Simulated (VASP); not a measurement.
# AlAu (R3m) in VASP: a series of runs, part 2 of 2

VASP 6.6.1. Earlier steps stand in the parts before.

## Step 4: Electric field gradients, r2SCAN (shortest bond scaled by 0.64)

POSCAR reads:

```
AlAu
1.0
    3.2239420000      0.0000000000      0.0000000000
    0.0000000000      3.2239420000      0.0000000000
    0.0000000000      0.0000000000      3.2239420000
Al Au
1 1
Direct
   -0.0900000000     -0.0900000000     -0.0900000000
    0.5900000000      0.5900000000      0.5900000000
```

INCAR.step1 reads:

```
  PREC = Accurate
  ENCUT = 440
  ISMEAR = -1
  SIGMA = 0.05
  LREAL = F
  LASPH = T
  NELM = 120
  NBANDS = 18
  GGA = PE
  ALGO = Normal
  EDIFF = 1E-5
  LWAVE = T
  LCHARG = F
  GGA_COMPAT = F
```

INCAR.step2 reads:

```
  PREC = Accurate
  ENCUT = 440
  EDIFF = 1E-8
  ISMEAR = -1
  SIGMA = 0.05
  LREAL = F
  LASPH = T
  NELM = 120
  ALGO = Normal
  ISIF = 2
  LWAVE = F
  LCHARG = F
  METAGGA = R2SCAN
  LMIXTAU = T
  LEFG = T
  NBANDS = 18
  ISTART = 1
  GGA_COMPAT = F
```

KPOINTS reads:

```
Automatic mesh
0
Gamma
  9 9 9
```

Potentials or basis: VASP PAW PBE potentials, release 64 (Al, Au_sv_GW).

Started as:

```console
> cat potpaw_PBE.64/Al/POTCAR potpaw_PBE.64/Au_sv_GW/POTCAR > POTCAR
> cp INCAR.step1 INCAR
> mpirun -np 1 vasp_std > vasp.out
> cp INCAR.step2 INCAR
> mpirun -np 1 vasp_std > vasp.out
```

OUTCAR:

```text
PREC = Accurate
   ENCUT = 440
   EDIFF = 1E-8
   ISMEAR = -1
   LREAL = F
   LASPH = T
   NELM = 120
   ISIF = 2
   METAGGA = R2SCAN
   ISTART = 1

 ion  position               nearest neighbor table
   1  0.910  0.910  0.910-   2 1.79   2 2.63   2 2.63   2 2.63   2 3.27   2 3.27   2 3.27
   2  0.590  0.590  0.590-   1 1.79   1 2.63   1 2.63   1 2.63   1 3.27   1 3.27   1 3.27

  LATTYP: Found a simple cubic cell.
 ALAT       =     3.2239420000

  Lattice vectors:

 A1 = (   3.2239420000,   0.0000000000,   0.0000000000)
 A2 = (   0.0000000000,   3.2239420000,   0.0000000000)
 A3 = (   0.0000000000,   0.0000000000,   3.2239420000)

Analysis of symmetry for initial positions (statically):
=====================================================================
 Subroutine PRICEL returns:
 Original cell was already a primitive cell.

 Routine SETGRP: Setting up the symmetry group for a
 simple cubic supercell.

 Subroutine GETGRP returns: Found  6 space group operations
 (whereof  6 operations were pure point group operations)
 out of a pool of 48 trial point group operations.

The static configuration has the point symmetry C_3v.

Analysis of symmetry for dynamics (positions and initial velocities):
=====================================================================
 Subroutine PRICEL returns:
 Original cell was already a primitive cell.

 Routine SETGRP: Setting up the symmetry group for a
 simple cubic supercell.

 Subroutine GETGRP returns: Found  6 space group operations
 (whereof  6 operations were pure point group operations)
 out of a pool of 48 trial point group operations.

The dynamic configuration has the point symmetry C_3v.

 Subroutine INISYM returns: Found  6 space group operations
 (whereof  6 operations are pure point group operations),
 and found     1 'primitive' translations

----------------------------------------------------------------------------------------

                                     Primitive cell

  volume of cell :      33.5090

  direct lattice vectors                    reciprocal lattice vectors
     3.223942000  0.000000000  0.000000000     0.310179277  0.000000000  0.000000000
     0.000000000  3.223942000  0.000000000     0.000000000  0.310179277  0.000000000
     0.000000000  0.000000000  3.223942000     0.000000000  0.000000000  0.310179277

  length of vectors
     3.223942000  3.223942000  3.223942000     0.310179277  0.310179277  0.310179277

  position of ions in fractional coordinates (direct lattice)
     0.910000000  0.910000000  0.910000000
     0.590000000  0.590000000  0.590000000

  ion indices of the primitive-cell ions
   primitive index   ion index
                 1           1
                 2           2

----------------------------------------------------------------------------------------

 KPOINTS: Automatic mesh

Automatic generation of k-mesh.
 Grid dimensions read from file:
[... 65 lines left out ...]
   EDIFF  = 0.1E-07   stopping-criterion for ELM
   LREAL  =      F    real-space projection
   EDIFFG = 0.1E-06   stopping-criterion for IOM
   NSW    =      0    number of steps for IOM
   IBRION =     -1    ionic relax: 0-MD 1-quasi-New 2-CG
   NFREE  =      0    steps in history (QN), initial steepest desc. (CG)
   ISIF   =      2    stress and relaxation
   ISYM   =      2    0-nonsym 1-usesym 2-fastsym
   POTIM  = 0.5000    time-step for ionic-motion
   TEBEG  =    0.0;   TEEND  =   0.0 temperature during run
   PSTRESS=    0.0 pullay stress
   NELECT =      22.0000    total number of electrons
   NUPDOWN=      -1.0000    fix difference up-down
   EMIN   =  10.00;   EMAX   =-10.00  energy-range for DOS
   EFERMI =   0.00;   METHOD = LEGACY
   ISMEAR =    -1;   SIGMA  =   0.05  broadening in eV -4-tet -1-fermi 0-gaus
   EFERMI_NEDOS =   21; number of points for ismear=-14 and -15
   IALGO  =     38    algorithm
   IMIX   =      4    mixing-type and parameters
     AMIX     =   0.40;   BMIX     =  1.00
     AMIX_MAG =   1.60;   BMIX_MAG =  1.00
  volume/ion in A,a.u.               =      16.75       113.06
  Fermi-wavevector in a.u.,A,eV,Ry     =   1.422859  2.688813 27.545369  2.024527
  Thomas-Fermi vector in A             =   2.543518
   LORBIT       =      0    0 simple, 1 ext, 2 COOP (PROOUT), +10 PAW based schemes
   METAGGA = R2SCAN    functional components
   LHFCALC =     F    Hartree Fock is set to
   AEXX    =    0.0000 exact exchange contribution
   IVDW    =     0    specifies the selected vdW correction
   LEPSILON=     F    determine dielectric tensor
   LRPA    =     F    only Hartree local field effects (RPA)
 non-spin polarized calculation
  energy-cutoff  :      440.00
  volume of cell :       33.51
 maximum number of plane-waves:       739
 NGX is ok and might be reduce to    24
   NGX = 11   NGY = 11   NGZ = 11

 number of electron      22.0000006 magnetization

 Free energy of the ion-electron system (eV)
  ---------------------------------------------------
  ext. energy  EPLUGINS =         0.00000000
  ---------------------------------------------------
  free energy    TOTEN  =       -52.49984760 eV

  energy without entropy =      -52.49425042  energy(sigma->0) =      -52.49704901

 E-fermi :   9.1854     XC(G=0): -12.4153

 val. band max:        9.1588670006   @ k =   0.2222   0.1111   0.0000
 cond. band min:       9.2049921607   @ k =  -0.2222   0.2222   0.1111
 fundamental gap:      0.0461251602
 Fermi energy:         9.1854384437

 k-point     1 :       0.0000    0.0000    0.0000
  band No.  band energies     occupation
      1    -101.1168      2.00000
      2     -52.3251      2.00000
      3     -51.6888      2.00000
      4     -51.6888      2.00000
      5      -2.7192      2.00000
      6       0.6372      2.00000
[... 481 lines left out ...]
      5       0.1426      2.00000
      6       0.7245      2.00000
[... 10 lines left out ...]
     17      22.0155      0.00000
     18      22.7372      0.00000

 [... further k-points ...]
[... 5 lines left out ...]
  --------------------------------------------------------------------------------------
  -------------------------------------------------------------------------------------
  Total       12.4855798     12.4855798     12.4855798     12.3085982     12.3085982     12.3085982
  in kB      596.9770503    596.9770503    596.9770503    588.5149724    588.5149724    588.5149724
  external PRESSURE =     596.9770503 kB  Pullay stress =       0.0000000 kB

 VOLUME and BASIS-vectors are now :
 -----------------------------------------------------------------------------
  energy-cutoff  :      440.00
  volume of cell :       33.51
      direct lattice vectors                 reciprocal lattice vectors
     3.223942000  0.000000000  0.000000000     0.310179277  0.000000000  0.000000000
     0.000000000  3.223942000  0.000000000     0.000000000  0.310179277  0.000000000
     0.000000000  0.000000000  3.223942000     0.000000000  0.000000000  0.310179277

 POSITION                                       TOTAL-FORCE (eV/Angst)
 -----------------------------------------------------------------------------------
      2.93379      2.93379      2.93379        11.567313     11.567313     11.567313
      1.90213      1.90213      1.90213       -11.567313    -11.567313    -11.567313
 -----------------------------------------------------------------------------------
    total drift:                                0.000228      0.000228      0.000231

  FREE ENERGIE OF THE ION-ELECTRON SYSTEM (eV)
  ---------------------------------------------------
  free  energy   TOTEN  =       -52.4998476024 eV

  energy  without entropy=      -52.4942504233  energy(sigma->0) =      -52.49704901

 Electric field gradients (V/A^2)
---------------------------------------------------------------------
 ion       V_xx      V_yy      V_zz      V_xy      V_xz      V_yz
---------------------------------------------------------------------
   1       0.000     0.000     0.000   -32.203   -32.203   -32.203
   2      -0.000     0.000     0.000   188.974   188.974   188.974
---------------------------------------------------------------------

 Electric field gradients after diagonalization (V/A^2)
 (convention: |V_zz| > |V_xx| > |V_yy|)
----------------------------------------------------------------------
 ion       V_xx      V_yy      V_zz     asymmetry (V_yy - V_xx)/ V_zz
----------------------------------------------------------------------
   1      32.203    32.203   -64.406       0.000
   2    -188.974  -188.974   377.947       0.000
----------------------------------------------------------------------

           NMR quadrupolar parameters

 Cq : quadrupolar parameter    Cq=e*Q*V_zz/h
 eta: asymmetry parameters     (V_yy - V_xx)/ V_zz
 Q  : nuclear electric quadrupole moment in mb (millibarn)
----------------------------------------------------------------------
 ion       Cq(MHz)       eta       Q (mb)
----------------------------------------------------------------------
   1      -0.156       0.000       1.000
   2       0.914       0.000       1.000
----------------------------------------------------------------------
```

Run time: 2.2 min. Hardware: 1 thread of AMD EPYC 9R45 (Zen 5), shared host; peak memory 0.15 GiB.

Results:

| Quantity | Value |
| --- | --- |
| Free energy | -52.4998 eV |
| Pressure | 59.7 GPa |
| Largest force | 20.035 eV/Å |
| Band gap on the k mesh | zero (band 11 reaches 12.85 eV, above the bottom of band 12 at 7.59 eV) |

Forces in eV/Å, atoms in the order of the input:
```
Al   11.567  11.567  11.567
Au  -11.567 -11.567 -11.567
```

Stress tensor (GPa, compression positive):
```
59.70 58.85 58.85
58.85 59.70 58.85
58.85 58.85 59.70
```

Electric field gradients, principal values (V/Å²):
| atom | least | middle | greatest (by size) |
| --- | --- | --- | --- |
| 1 Al | 32.203 | 32.203 | -64.406 |
| 2 Au | -188.974 | -188.974 | 377.947 |

Caveat: the cell differs from its parent crystal (shortest bond scaled by 0.64); without QUAD_EFG the Cq values of the log hold for a quadrupole moment of 1 mb, not for the nuclei; the PAW data sets were made with another functional, which shifts forces and pressure a little; spin-orbit coupling is left out, which moves the levels of the heavy elements.

## Step 5: Electric field gradients, r2SCAN (shortest bond scaled by 1.1)

POSCAR reads:

```
AlAu
1.0
    3.2239420000      0.0000000000      0.0000000000
    0.0000000000      3.2239420000      0.0000000000
    0.0000000000      0.0000000000      3.2239420000
Al Au
1 1
Direct
    0.0250000000      0.0250000000      0.0250000000
    0.4750000000      0.4750000000      0.4750000000
```

INCAR.step1 is that of step 4.

INCAR.step2 is that of step 4.

KPOINTS is that of step 4.

Potentials or basis: VASP PAW PBE potentials, release 64 (Al, Au_sv_GW).

Started as:

```console
> cat potpaw_PBE.64/Al/POTCAR potpaw_PBE.64/Au_sv_GW/POTCAR > POTCAR
> cp INCAR.step1 INCAR
> mpirun -np 1 vasp_std > vasp.out
> cp INCAR.step2 INCAR
> mpirun -np 1 vasp_std > vasp.out
```

OUTCAR:

```text
PREC = Accurate
   ENCUT = 440
   EDIFF = 1E-8
   ISMEAR = -1
   LREAL = F
   LASPH = T
   NELM = 120
   ISIF = 2
   METAGGA = R2SCAN
   ISTART = 1

 ion  position               nearest neighbor table
   1  0.025  0.025  0.025-   2 2.51   2 2.71   2 2.71   2 2.71   2 2.90   2 2.90   2 2.90   2 3.07

   2  0.475  0.475  0.475-   1 2.51   1 2.71   1 2.71   1 2.71   1 2.90   1 2.90   1 2.90   1 3.07

  LATTYP: Found a simple cubic cell.
 ALAT       =     3.2239420000

  Lattice vectors:

 A1 = (   3.2239420000,   0.0000000000,   0.0000000000)
 A2 = (   0.0000000000,   3.2239420000,   0.0000000000)
 A3 = (   0.0000000000,   0.0000000000,   3.2239420000)

[... 715 lines left out ...]
  free  energy   TOTEN  =       -56.9720270620 eV

  energy  without entropy=      -56.9671782368  energy(sigma->0) =      -56.96960265

 Electric field gradients (V/A^2)
---------------------------------------------------------------------
 ion       V_xx      V_yy      V_zz      V_xy      V_xz      V_yz
---------------------------------------------------------------------
   1      -0.000    -0.000     0.000    -2.896    -2.896    -2.896
   2      -0.000    -0.000     0.000     6.311     6.311     6.311
---------------------------------------------------------------------

 Electric field gradients after diagonalization (V/A^2)
 (convention: |V_zz| > |V_xx| > |V_yy|)
----------------------------------------------------------------------
 ion       V_xx      V_yy      V_zz     asymmetry (V_yy - V_xx)/ V_zz
----------------------------------------------------------------------
   1       2.896     2.896    -5.791       0.000
   2      -6.311    -6.311    12.621       0.000
----------------------------------------------------------------------

           NMR quadrupolar parameters

 Cq : quadrupolar parameter    Cq=e*Q*V_zz/h
 eta: asymmetry parameters     (V_yy - V_xx)/ V_zz
 Q  : nuclear electric quadrupole moment in mb (millibarn)
----------------------------------------------------------------------
 ion       Cq(MHz)       eta       Q (mb)
----------------------------------------------------------------------
   1      -0.014       0.000       1.000
   2       0.031       0.000       1.000
----------------------------------------------------------------------
```

OSZICAR.step1:

```text
N       E                     dE             d eps       ncg     rms          rms(c)
DAV:   1     0.134092497197E+03    0.13409E+03   -0.13923E+04  5534   0.144E+03
DAV:   2    -0.182927345560E+01   -0.13592E+03   -0.12978E+03  4652   0.453E+02
DAV:   3    -0.932684700570E+01   -0.74976E+01   -0.74089E+01  4820   0.933E+01
DAV:   4    -0.952426370830E+01   -0.19742E+00   -0.19729E+00  4638   0.140E+01
DAV:   5    -0.953129468859E+01   -0.70310E-02   -0.70304E-02  4760   0.245E+00    0.118E+01
DAV:   6    -0.686325721809E+01    0.26680E+01   -0.12331E+01  4902   0.717E+01    0.120E+01
DAV:   7    -0.679608843062E+01    0.67169E-01   -0.52739E-01  4870   0.126E+01    0.505E+00
DAV:   8    -0.677394085172E+01    0.22148E-01   -0.47127E-02  5062   0.570E+00    0.566E-01
DAV:   9    -0.677108167232E+01    0.28592E-02   -0.81379E-03  4878   0.128E+00    0.103E-01
DAV:  10    -0.677103615724E+01    0.45515E-04   -0.33025E-04  4970   0.240E-01    0.897E-02
DAV:  11    -0.677101788490E+01    0.18272E-04   -0.40931E-05  3270   0.109E-01    0.979E-03
DAV:  12    -0.677102092253E+01   -0.30376E-05   -0.29048E-05  3384   0.494E-02
   1 F= -.67710209E+01 E0= -.67675446E+01  d E =-.695264E-02
```

It took 4.7 min on 1 thread of AMD EPYC 7R43 (Zen 3), shared host; peak memory 0.14 GiB.

What came out:

```
Free energy            : -56.9720 eV
Pressure               : -4.4 GPa
Largest force          : 0.621 eV/Å
Band gap on the k mesh : zero (band 11 reaches 12.28 eV, above the bottom of band 12 at 8.27 eV)
```

Forces on the atoms (eV/Å):
```
Al  -0.358 -0.358 -0.358
Au   0.358  0.358  0.358
```

Stress tensor (GPa, compression positive):
```
-4.43  2.24  2.24
 2.24 -4.43  2.24
 2.24  2.24 -4.43
```

Electric field gradients, principal values (V/Å²):
| atom | least | middle | greatest (by size) |
| --- | --- | --- | --- |
| 1 Al | 2.896 | 2.896 | -5.791 |
| 2 Au | -6.311 | -6.311 | 12.621 |

Caveat: the cell differs from its parent crystal (shortest bond scaled by 1.1); without QUAD_EFG the Cq values of the log hold for a quadrupole moment of 1 mb, not for the nuclei; the PAW data sets were made with another functional, which shifts forces and pressure a little; spin-orbit coupling is left out, which moves the levels of the heavy elements.
